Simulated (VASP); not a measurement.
# TeO (Fd-3m) in VASP: notebook

TeO is run at these levels: PBE; tasks: single point, relaxation of cell and atoms.

Program: VASP 6.6.1. These are calculated values, not measurements. Logs are shortened: lines on timing, memory, paths and dates and some standing lists are left out, and cuts for length are marked.

**1. The cell of the first run**

It takes space group Fd-3m (No. 227, cubic). Conventional cell: a = 6.392 Å, b = 6.392 Å, c = 6.392 Å, α = 90.00°, β = 90.00°, γ = 90.00°. Te (site symmetry -43m) has 4 Te at 2.77 Å and 10 O at 2.77 to 3.20 Å within 3.6 Å. O (site symmetry -43m) has 10 Te at 2.77 to 3.20 Å and 4 O at 2.77 Å within 3.6 Å.

The cell was generated, and may not be a known phase.

**2. Single point, PBE**

INCAR reads:

```
SYSTEM = TeO
PREC = Accurate
ENCUT = 600
EDIFF = 1E-6
ISMEAR = 0
SIGMA = 0.2
LREAL = .FALSE.
LASPH = .TRUE.
NELM = 120
ALGO = Normal
ISIF = 2
LWAVE = .FALSE.
LCHARG = .TRUE.
GGA = PE
LELF = .TRUE.
LVHAR = .TRUE.
NBANDS = 20
GGA_COMPAT = .FALSE.
```

KPOINTS reads:

```
regular mesh
0
G
  5 5 5
  0 0 0
```

POSCAR reads:

```
TeO
1.0
    0.0000000000      3.1962249724      3.1962249724
    3.1962249724      0.0000000000      3.1962249724
    3.1962249724      3.1962249724      0.0000000000
Te O
2 2
Direct
    0.5000000000      0.5000000000      0.5000000000
    0.7500000000      0.7500000000      0.7500000000
    0.0000000000      0.0000000000      0.0000000000
    0.2500000000      0.2500000000      0.2500000000
```

Potentials or basis: VASP PAW PBE potentials, release 64 (Te, O).

Command:

```
$ cat potpaw_PBE.64/Te/POTCAR potpaw_PBE.64/O/POTCAR > POTCAR
$ mpirun -np 1 vasp_std > vasp.out
```

OUTCAR:

```text
SYSTEM = TeO
   PREC = Accurate
   ENCUT = 600
   EDIFF = 1E-6
   ISMEAR = 0
   LREAL = .FALSE.
   LASPH = .TRUE.
   NELM = 120
   ISIF = 2
   GGA = PE

 ion  position               nearest neighbor table
   1  0.500  0.500  0.500-   4 2.77   4 2.77   4 2.77   2 2.77   4 2.77   2 2.77   2 2.77   2 2.77

   2  0.750  0.750  0.750-   1 2.77   1 2.77   1 2.77   1 2.77   3 2.77   3 2.77   3 2.77   3 2.77

   3  0.000  0.000  0.000-   2 2.77   2 2.77   2 2.77   2 2.77
   4  0.250  0.250  0.250-   1 2.77   1 2.77   1 2.77   1 2.77

  LATTYP: Found a face centered cubic cell.
 ALAT       =     6.3924499448

  Lattice vectors:

 A1 = (   0.0000000000,   3.1962249724,   3.1962249724)
 A2 = (   3.1962249724,   0.0000000000,   3.1962249724)
 A3 = (   3.1962249724,   3.1962249724,   0.0000000000)

Analysis of symmetry for initial positions (statically):
=====================================================================
 Subroutine PRICEL returns:
 Original cell was already a primitive cell.

 Routine SETGRP: Setting up the symmetry group for a
 face centered cubic supercell.

 Subroutine GETGRP returns: Found 48 space group operations
 (whereof 24 operations were pure point group operations)
 out of a pool of 48 trial point group operations.

The static configuration has the point symmetry T_d .
 The point group associated with its full space group is O_h .

Analysis of symmetry for dynamics (positions and initial velocities):
=====================================================================
 Subroutine PRICEL returns:
 Original cell was already a primitive cell.

 Routine SETGRP: Setting up the symmetry group for a
 face centered cubic supercell.

 Subroutine GETGRP returns: Found 48 space group operations
 (whereof 24 operations were pure point group operations)
 out of a pool of 48 trial point group operations.

The dynamic configuration has the point symmetry T_d .
 The point group associated with its full space group is O_h .

 Subroutine INISYM returns: Found 48 space group operations
 (whereof 24 operations are pure point group operations),
 and found     1 'primitive' translations

----------------------------------------------------------------------------------------

                                     Primitive cell

  volume of cell :      65.3043

  direct lattice vectors                    reciprocal lattice vectors
     0.000000000  3.196224972  3.196224972    -0.156434545  0.156434545  0.156434545
     3.196224972  0.000000000  3.196224972     0.156434545 -0.156434545  0.156434545
     3.196224972  3.196224972  0.000000000     0.156434545  0.156434545 -0.156434545

  length of vectors
     4.520144704  4.520144704  4.520144704     0.270952580  0.270952580  0.270952580

  position of ions in fractional coordinates (direct lattice)
     0.500000000  0.500000000  0.500000000
     0.750000000  0.750000000  0.750000000
     0.000000000  0.000000000  0.000000000
     0.250000000  0.250000000  0.250000000

  ion indices of the primitive-cell ions
   primitive index   ion index
                 1           1
                 2           2
                 3           3
                 4           4

----------------------------------------------------------------------------------------

 KPOINTS: regular mesh

Automatic generation of k-mesh.
 Grid dimensions read from file:
 generate k-points for:    5    5    5

 Generating k-lattice:

  Cartesian coordinates                     Fractional coordinates (reciprocal lattice)
    -0.031286909  0.031286909  0.031286909     0.200000000  0.000000000  0.000000000
     0.031286909 -0.031286909  0.031286909     0.000000000  0.200000000  0.000000000
     0.031286909  0.031286909 -0.031286909     0.000000000  0.000000000  0.200000000

  Length of vectors
     0.054190516  0.054190516  0.054190516

  Shift w.r.t. Gamma in fractional coordinates (k-lattice)
     0.000000000  0.000000000  0.000000000

 Subroutine IBZKPT returns following result:
 ===========================================

 Found     10 irreducible k-points:

 Following reciprocal coordinates:
            Coordinates               Weight
  0.000000  0.000000  0.000000      1.000000
  0.200000  0.000000  0.000000      8.000000
  0.400000  0.000000  0.000000      8.000000
  0.200000  0.200000  0.000000      6.000000
  0.400000  0.200000  0.000000     24.000000
 -0.400000  0.200000  0.000000     24.000000
 -0.200000  0.200000  0.000000     12.000000
  0.400000  0.400000  0.000000      6.000000
 -0.400000  0.400000  0.000000     12.000000
 -0.400000  0.400000  0.200000     24.000000
   k-points           NKPTS =     10   k-points in BZ     NKDIM =     10   number of bands    NBANDS=     20
   number of dos      NEDOS =    301   number of ions     NIONS =      4
   total plane-waves  NPLWV =  46656
   dimension x,y,z NGX =    36 NGY =   36 NGZ =   36
   dimension x,y,z NGXF=    72 NGYF=   72 NGZF=   72
   ions per type =               2   2
   NGX,Y,Z   is equivalent  to a cutoff of  13.24, 13.24, 13.24 a.u.
   NGXF,Y,Z  is equivalent  to a cutoff of  26.48, 26.48, 26.48 a.u.
 SYSTEM =  TeO
   PREC   = accura    normal or accurate (medium, high low for compatibility)
   ISTART =      0    job   : 0-new  1-cont  2-samecut
   ICHARG =      2    charge: 1-file 2-atom 10-const
   ISPIN  =      1    spin polarized calculation?
   LNONCOLLINEAR =      F non collinear calculations
   LSORBIT =      F    spin-orbit coupling
   LASPH  =      T    aspherical Exc in radial PAW
   ENCUT  =  600.0 eV  44.10 Ry    6.64 a.u.   9.03  9.03  9.03*2*pi/ulx,y,z
   NELM   =    120;   NELMIN=  2; NELMDL= -5     # of ELM steps
   EDIFF  = 0.1E-05   stopping-criterion for ELM
   LREAL  =      F    real-space projection
   EDIFFG = 0.1E-04   stopping-criterion for IOM
   NSW    =      0    number of steps for IOM
   IBRION =     -1    ionic relax: 0-MD 1-quasi-New 2-CG
   NFREE  =      0    steps in history (QN), initial steepest desc. (CG)
   ISIF   =      2    stress and relaxation
   ISYM   =      2    0-nonsym 1-usesym 2-fastsym
   POTIM  = 0.5000    time-step for ionic-motion
   TEBEG  =    0.0;   TEEND  =   0.0 temperature during run
   PSTRESS=    0.0 pullay stress
   NELECT =      24.0000    total number of electrons
   NUPDOWN=      -1.0000    fix difference up-down
   EMIN   =  10.00;   EMAX   =-10.00  energy-range for DOS
   EFERMI =   0.00;   METHOD = LEGACY
   ISMEAR =     0;   SIGMA  =   0.20  broadening in eV -4-tet -1-fermi 0-gaus
   EFERMI_NEDOS =   21; number of points for ismear=-14 and -15
   IALGO  =     38    algorithm
   IMIX   =      4    mixing-type and parameters
     AMIX     =   0.40;   BMIX     =  1.00
     AMIX_MAG =   1.60;   BMIX_MAG =  1.00
  volume/ion in A,a.u.               =      16.33       110.17
  Fermi-wavevector in a.u.,A,eV,Ry     =   1.172640  2.215968 18.709150  1.375084
  Thomas-Fermi vector in A             =   2.309065
   LORBIT       =      0    0 simple, 1 ext, 2 COOP (PROOUT), +10 PAW based schemes
   GGA     = PE    functional components
   LHFCALC =     F    Hartree Fock is set to
   AEXX    =    0.0000 exact exchange contribution
   IVDW    =     0    specifies the selected vdW correction
   LEPSILON=     F    determine dielectric tensor
   LRPA    =     F    only Hartree local field effects (RPA)
 non-spin polarized calculation
 Gauss-broadening in eV      SIGMA  =   0.20
  energy-cutoff  :      600.00
  volume of cell :       65.30
 maximum number of plane-waves:      2199
   NGX = 19   NGY = 19   NGZ = 19

 number of electron      24.0000005 magnetization

 Free energy of the ion-electron system (eV)
  ---------------------------------------------------
  ext. energy  EPLUGINS =         0.00000000
  ---------------------------------------------------
  free energy    TOTEN  =       -13.92081820 eV

  energy without entropy =      -13.83919685  energy(sigma->0) =      -13.88000753

 E-fermi :   7.4175     XC(G=0): -10.8967

 val. band max:        7.3892094544   @ k =   0.4000   0.4000   0.0000
 cond. band min:       7.5062661642   @ k =   0.4000   0.2000   0.0000
 fundamental gap:      0.1170567098
 Fermi energy:         7.4174581807

 k-point     1 :       0.0000    0.0000    0.0000
  band No.  band energies     occupation
      1      -9.9402      2.00000
      2      -7.9407      2.00000
      3      -5.8052      2.00000
      4       0.4594      2.00000
      5       3.8550      2.00000
      6       3.8550      2.00000
[... 12 lines left out ...]
     19      19.2852      0.00000
     20      20.6280      0.00000

 k-point     2 :       0.2000    0.0000    0.0000
  band No.  band energies     occupation
      1      -9.6895      2.00000
      2      -8.0232      2.00000
      3      -5.8528      2.00000
      4      -0.9371      2.00000
      5       3.2414      2.00000
      6       3.2414      2.00000
[... 12 lines left out ...]
     19      19.5195      0.00000
     20      20.3147      0.00000

 k-point     3 :       0.4000    0.0000    0.0000
  band No.  band energies     occupation
      1      -9.1163      2.00000
      2      -8.2633      2.00000
      3      -5.9685      2.00000
      4      -2.5029      2.00000
      5       2.7896      2.00000
      6       2.7896      2.00000
[... 12 lines left out ...]
     19      17.9178      0.00000
     20      18.0473      0.00000

 k-point     4 :       0.2000    0.2000    0.0000
  band No.  band energies     occupation
      1      -9.6101      2.00000
      2      -8.0468      2.00000
      3      -5.8196      2.00000
      4      -1.2999      2.00000
      5       2.3409      2.00000
      6       2.3409      2.00000
[... 107 lines left out ...]
 k-point     9 :      -0.4000    0.4000    0.0000
  band No.  band energies     occupation
      1      -8.6118      2.00000
      2      -8.5030      2.00000
      3      -5.1404      2.00000
      4      -4.4660      2.00000
      5       1.4056      2.00000
      6       1.7018      2.00000
[... 12 lines left out ...]
     19      17.2716      0.00000
     20      17.6412      0.00000

 k-point    10 :      -0.4000    0.4000    0.2000
  band No.  band energies     occupation
      1      -8.7678      2.00000
      2      -8.3830      2.00000
      3      -5.4612      2.00000
      4      -4.0321      2.00000
      5       1.8921      2.00000
      6       1.9055      2.00000
[... 12 lines left out ...]
     19      16.9826      0.00000
     20      18.2775      0.00000

------------------------ aborting loop because EDIFF is reached ----------------------------------------

  FORCE on cell =-STRESS in cart. coord.  units (eV):
  Direction    XX          YY          ZZ          XY          YZ          ZX
  --------------------------------------------------------------------------------------
  -------------------------------------------------------------------------------------
  Total       -0.2677380     -0.2677380     -0.2677380     -0.0000000     -0.0000000      0.0000000
  in kB       -6.5686864     -6.5686864     -6.5686864     -0.0000000     -0.0000000      0.0000000
  external PRESSURE =      -6.5686864 kB  Pullay stress =       0.0000000 kB

 VOLUME and BASIS-vectors are now :
 -----------------------------------------------------------------------------
  energy-cutoff  :      600.00
  volume of cell :       65.30
      direct lattice vectors                 reciprocal lattice vectors
     0.000000000  3.196224972  3.196224972    -0.156434545  0.156434545  0.156434545
     3.196224972  0.000000000  3.196224972     0.156434545 -0.156434545  0.156434545
     3.196224972  3.196224972  0.000000000     0.156434545  0.156434545 -0.156434545

 POSITION                                       TOTAL-FORCE (eV/Angst)
 -----------------------------------------------------------------------------------
      3.19622      3.19622      3.19622         0.000000     -0.000000     -0.000000
      4.79434      4.79434      4.79434        -0.000000      0.000000      0.000000
      0.00000      0.00000      0.00000         0.000000      0.000000     -0.000000
      1.59811      1.59811      1.59811         0.000000      0.000000     -0.000000
 -----------------------------------------------------------------------------------
    total drift:                               -0.000000      0.000000      0.000000

  FREE ENERGIE OF THE ION-ELECTRON SYSTEM (eV)
  ---------------------------------------------------
  free  energy   TOTEN  =       -13.9208181992 eV

  energy  without entropy=      -13.8391968518  energy(sigma->0) =      -13.88000753
```

Run time: 36 s. Hardware: 1 thread of Intel Xeon 8481C, shared host; peak memory 0.2 GiB.

What came out:

* Free energy: -13.9208 eV
* Pressure: -0.7 GPa
* Band gap on the k mesh: zero (bands 12 and 13 overlap by 1.98 eV)

Caveat: spin-orbit coupling is left out, which moves the levels of the heavy elements.

**3. Relaxation of cell and atoms, PBE**

This run uses another cell than the first one, of 23.22 Å³/atom.

INCAR reads:

```
SYSTEM = TeO
ALGO = Normal ; EDIFF = 1E-7
EDIFFG = -0.08 ; ENCUT = 600
GGA = PE ; GGA_COMPAT = .False.
IBRION = 2 ; ISIF = 3
ISMEAR = 0 ; LASPH = .True.
LCHARG = .False. ; LREAL = .False.
LWAVE = .False. ; NELM = 120
NELMIN = 4 ; NSW = 36
PREC = Accurate ; SIGMA = 0.2
```

KPOINTS reads:

```
k-points
0
Gamma
  5 5 5
  0 0 0
```

POSCAR reads:

```
TeO
1.0
    0.0000000000      3.5944853800      3.5944853800
    3.5944853800      0.0000000000      3.5944853800
    3.5944853800      3.5944853800      0.0000000000
Te O
2 2
Direct
    0.5000000000      0.5000000000      0.5000000000
    0.7500000000      0.7500000000      0.7500000000
    0.0000000000      0.0000000000      0.0000000000
    0.2500000000      0.2500000000      0.2500000000
```

Potentials or basis: VASP PAW PBE potentials, release 64 (Te, O).

Command:

```
$ cat potpaw_PBE.64/Te/POTCAR potpaw_PBE.64/O/POTCAR > POTCAR
$ mpirun -np 1 vasp_std > vasp.out
```

It took 2 min on 1 thread of Intel Xeon (Emerald Rapids), shared host; peak memory 0.27 GiB.

It converged, with:

* Free energy: -13.9483 eV
* Relaxed volume: 16.29 Å³/atom
* Relaxed cell: a = 4.517 Å, b = 4.517 Å, c = 4.517 Å, α = 60.00°, β = 60.00°, γ = 60.00°
* Space group after relaxing (to 0.1 Å): Fd-3m (No. 227)
* Energy gained by relaxing: 423.6 meV/atom
* Ionic steps: 3
* Pressure after relaxing: -0.4 GPa
* Band gap on the k mesh: zero (bands 12 and 13 overlap by 1.99 eV)

The path:
| step | energy change (eV) | largest force (eV/Å) | pressure (GPa) | volume (Å³) |
| --- | --- | --- | --- | --- |
| 1 | 0.0000 | 0.0000 | -13.76 | 92.88 |
| 2 | -1.6419 | 0.0000 | -4.30 | 68.57 |
| 3 | -1.6946 | 0.0000 | -0.42 | 65.15 |

Final structure:
```yaml
crystal:
  lattice:
    - [0.00000, 3.19366, 3.19366]
    - [3.19366, 0.00000, 3.19366]
    - [3.19366, 3.19366, 0.00000]
  atoms:
    - { symbol: Te, position: [0.50000, 0.50000, 0.50000] }
    - { symbol: Te, position: [0.75000, 0.75000, 0.75000] }
    - { symbol: O, position: [0.00000, 0.00000, 0.00000] }
    - { symbol: O, position: [0.25000, 0.25000, 0.25000] }
```

Levels at points of the mesh, in eV from the Fermi level:
```csv
k point,band 10,band 11,band 12,band 13,band 14,band 15
"(0.00, 0.00, 0.00)",-2.72,-2.02,-2.02,-2.02,2.71,2.71
```

Caveat: the volume moved by over 15 % at a fixed basis, so the end points are rough; spin-orbit coupling is left out, which moves the levels of the heavy elements.

The gap in the log of VASP goes by the Fermi energy; the results here count the filled bands.